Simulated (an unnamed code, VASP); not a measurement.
**HfN in VASP and in the unnamed code**

```
Hf N
1.0
     3.18308    0.00000    0.00000
     0.00000    4.50155    0.00000
     0.00000    0.00000   24.54923
Hf N
7 7
Direct
  0.50000 0.00000 0.30908
  0.00000 0.50000 0.36763
  0.50000 0.00000 0.43424
  0.00000 0.50000 0.50000
  0.50000 0.00000 0.56576
  0.00000 0.50000 0.63237
  0.50000 0.00000 0.69092
  0.50000 0.50000 0.30912
  0.00000 0.00000 0.36891
  0.50000 0.50000 0.43602
  0.00000 0.00000 0.50000
  0.50000 0.50000 0.56398
  0.00000 0.00000 0.63109
  0.50000 0.50000 0.69088
```

Alike in both runs: task single point; functional PBEsol; k mesh 11 × 8 × 1; occupations gaussian, width 0.1 eV; no spin polarisation.

|  | VASP | unnamed code |
| --- | --- | --- |
| version | VASP 6.6.1 | unnamed code |
| potentials or method | VASP PAW PBE potentials, release 64 (Hf_pv, N) | scalar-relativistic, plane waves, PAW |
| plane-wave cutoff (eV) | 520 | 420 |
| valence electrons in the cell | 105 | 217 |

The unnamed code gave:

```
gap on the k mesh at the Fermi level (eV)  : none
rms of the force components (eV/Å)         : 0.007
work function, face that differs most (eV) : 3.58
```

Task: Which values does VASP return?

Result: gap on the k mesh at the Fermi level (eV): none; rms of the force components (eV/Å): 0.027; work function, face that differs most (eV): 3.59.

VASP's potentials were made for PBE, not for PBEsol. A gap of «none» marks a metal or a gap that the smearing closes. VASP's potentials hold 105 valence electrons a cell and the unnamed code's 217, so a difference there can come from the potentials and not from the codes. The unnamed code's warnings: xc potential rough in thin density.

Neither program's run includes spin-orbit coupling.

Time and hardware:

- unnamed code: 167 s of wall time on 2 threads of an Intel Xeon 6975P-C (Granite Rapids), started by `dft run input.yaml --threads 2 --pin off --max-ram 4096MiB --backend cpu --events-out ev --progress --plain --runs-dir out`.

Each run was timed once on a shared host, so it is rough. A time includes anything else that the run computed. The unnamed code was a development build. These times show the scale of the cost.
